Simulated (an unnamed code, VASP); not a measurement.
**CaHf3 in VASP and in the unnamed code**

Contents of INCAR:

```
ALGO = Normal ; EDIFF = 1E-7
EDIFFG = -0.04 ; ENCUT = 500
GGA = PE ; GGA_COMPAT = False
IBRION = 2 ; ISIF = 3
ISMEAR = 0 ; LASPH = True
LCHARG = False ; LREAL = False
LWAVE = False ; NELM = 120
NELMIN = 4 ; NSW = 90
PREC = Accurate ; SIGMA = 0.1
```

KPOINTS

```
k-points
0
Gamma
  4 4 4
```

Contents of POSCAR:

```
CaHf3
1.0
    4.2987281500      0.0000000000      0.0000000000
    0.0000000000      4.2987281500      0.0000000000
    0.0000000000      0.0000000000      4.2987281500
Ca Hf
1 3
Direct
    0.0000000000      0.0000000000      0.0000000000
    0.0000000000      0.5000000000      0.5000000000
    0.5000000000      0.0000000000      0.5000000000
    0.5000000000      0.5000000000      0.0000000000
```

Input for the unnamed code:

```yaml
crystal:
  lattice:
    - [4.29872815, 0.0, 0.0]
    - [0.0, 4.29872815, 0.0]
    - [0.0, 0.0, 4.29872815]
  atoms:
    - { symbol: Ca, position: [0.0, 0.0, 0.0] }
    - { symbol: Hf, position: [0.0, 0.5, 0.5] }
    - { symbol: Hf, position: [0.5, 0.0, 0.5] }
    - { symbol: Hf, position: [0.5, 0.5, 0.0] }
basis:
  ecutwfc: 420
kpoints:
  mp_grid: { grid: [4, 4, 4] }
hamiltonian:
  xc: pbe
scf:
  occupations: { method: gaussian, width: 0.1 }
  lower_state_search: "off"
output:
  forces: true
  stress: true
  eigenvalues: true
relax:
  adjacent_minimum: "off"
  f_tol: 0.04
  max_steps: 70
  cell: { stress_tol: 0.4 }
```

Change from the starting cell: species swapped into the DyGa3 type (Pm-3m, No. 221).

Alike in both runs: task relaxation of cell and atoms; functional PBE; k mesh 4 × 4 × 4; occupations gaussian, width 0.1 eV; no spin polarisation.

|  | VASP | unnamed code |
| --- | --- | --- |
| version | VASP 6.6.1 | unnamed code |
| potentials or method | VASP PAW PBE potentials, release 64 (Ca_sv, Hf_pv), cutoff 500 eV | scalar-relativistic, plane waves, PAW |
| valence electrons in the cell | 40 | 88 |

|  | VASP | unnamed code | unnamed code less VASP |
| --- | --- | --- | --- |
| gap on the k mesh at the Fermi level, each at its own relaxed structure (eV) | none | none | - |
| relaxed volume (Å³/atom) | 24.47 | 24.44 | -0.028 |
| relaxed cell length with the largest relative difference (Å) | 4.608 | 4.607 | -0.0018 |

A gap of «none» marks a metal or a gap that the smearing closes. VASP's potentials hold 40 valence electrons a cell and the unnamed code's 88, so a difference there can come from the potentials and not from the codes.

The k mesh is coarse, so the values compare programs but aren't converged. Neither program's run includes spin-orbit coupling. Noted on VASP's run: the volume moved by over 15 %.

Cost of the runs:

|  | VASP | unnamed code |
| --- | --- | --- |
| wall time | not given | 13 s |
| run on | 1 core | 1 thread |
| processor | Intel Xeon Platinum 8488C (Sapphire Rapids) | Intel Xeon at 2.8 GHz (Skylake/Cascade Lake) |
| launch command | `mpirun -np 1 vasp_std > vasp.out` | `dft run input.yaml --threads 1 --pin off --max-ram 2560MiB --backend cpu --events-out ev --progress --plain --runs-dir out` |

Each run was timed once on a host shared with other jobs, which can slow it. The unnamed code's time covers its whole relaxation, of 5 steps. The unnamed code was a development build.
